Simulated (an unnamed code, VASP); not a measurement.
## One calculation of FePt, two programs

File INCAR:

```
PREC     = Accurate       # precision mode
ENCUT    = 600            # plane-wave cutoff, eV
EDIFF    = 1E-6           # SCF threshold, eV
ISMEAR   = -1             # smearing method
SIGMA    = 0.05           # smearing width, eV
LREAL    = False          # projectors in reciprocal space
LASPH    = True           # aspherical terms in the spheres
NELM     = 150            # most SCF steps
ALGO     = Normal         # electronic algorithm
ISIF     = 3              # what is computed and relaxed
LWAVE    = False          # write WAVECAR
LCHARG   = False          # write CHGCAR
ISPIN    = 2              # spin polarisation
MAGMOM   = 0 3            # initial moments
LORBIT   = 11             # projections on sites
LMAXMIX  = 4              # l up to which the mixer works
GGA      = PS             # functional
IBRION   = 2              # ionic algorithm
NSW      = 60             # ionic steps
EDIFFG   = -0.01          # ionic threshold
```

Contents of KPOINTS:

```
Automatic mesh
0
Gamma
  10 10 7
```

Contents of POSCAR:

```
FePt
1.0
    2.7235000000      0.0000000000      0.0000000000
    0.0000000000      2.7235000000      0.0000000000
    0.0000000000      0.0000000000      3.7200000000
Pt Fe
1 1
Direct
    0.5000000000      0.5000000000      0.5000000000
    0.0000000000      0.0000000000      0.0000000000
```

File input.yaml:

```yaml
crystal:
  lattice:
    - [2.7235, 0.0, 0.0]
    - [0.0, 2.7235, 0.0]
    - [0.0, 0.0, 3.72]
  atoms:
    - { symbol: Pt, position: [0.5, 0.5, 0.5] }
    - { symbol: Fe, position: [0.0, 0.0, 0.0], spin: 3.0 }
hamiltonian:
  xc: pbesol
  pseudopotentials: { kind: paw }
magnetization:
  spin_polarized: true
kpoints:
  mp_grid: { grid: [10, 10, 7] }
scf:
  occupations: { method: fermi_dirac, width: 0.05 }
output:
  forces: true
  stress: true
  eigenvalues: true
relax:
  f_tol: 0.01
  max_steps: 40
  cell: { stress_tol: 0.05 }
```

Alike in both runs: task relaxation of cell and atoms; functional PBEsol; k mesh 10 × 10 × 7; occupations fermi-dirac, width 0.05 eV; collinear spin.

|  | VASP | unnamed code |
| --- | --- | --- |
| version | VASP 6.6.1 | unnamed code |
| potentials or method | VASP PAW PBE potentials, release 64 (Pt, Fe) | unnamed-code PAW |
| plane-wave cutoff (eV) | 600 | 420 |
| valence electrons in the cell | 18 | 34 |

|  | VASP | unnamed code | unnamed code less VASP |
| --- | --- | --- | --- |
| gap on the k mesh at the Fermi level, each at its own relaxed structure (eV) | none | none | - |
| net moment per atom (μB) | 1.61 | 1.61 | +0.003 |
| size of the moment on the site where the two differ most (μB) | 0.33 | 0.38 | +0.055 |
| relaxed volume (Å³/atom) | 13.41 | 13.42 | +0.016 |
| relaxed length of the cell vector where the two differ most in proportion (Å) | 2.693 | 2.694 | +0.0016 |

VASP's potentials were made for PBE, not for PBEsol. Site moments also hang on the region over which each program counts them. A gap of «none» marks a metal or a gap that the smearing closes. VASP's potentials hold 18 valence electrons a cell and the unnamed code's 34, so a difference there can come from the potentials and not from the codes.

Neither program's run includes spin-orbit coupling. Noted on the unnamed code's run: the plane-wave basis is chosen anew once the cell has moved, so the energies of steps on either side of that aren't comparable.

How long it took:

- unnamed code: 27 s of wall time on 2 threads of an Intel Xeon Platinum 8259CL (Skylake/Cascade Lake), started by `dft run input.yaml --threads 2 --pin off --max-ram 5632MiB --backend cpu --events-out ev --progress --plain --runs-dir out`.

Each time is that of a single run on a host shared with other jobs, which can slow it. The unnamed code's time covers its whole relaxation, of 5 steps. The unnamed code was a development build.
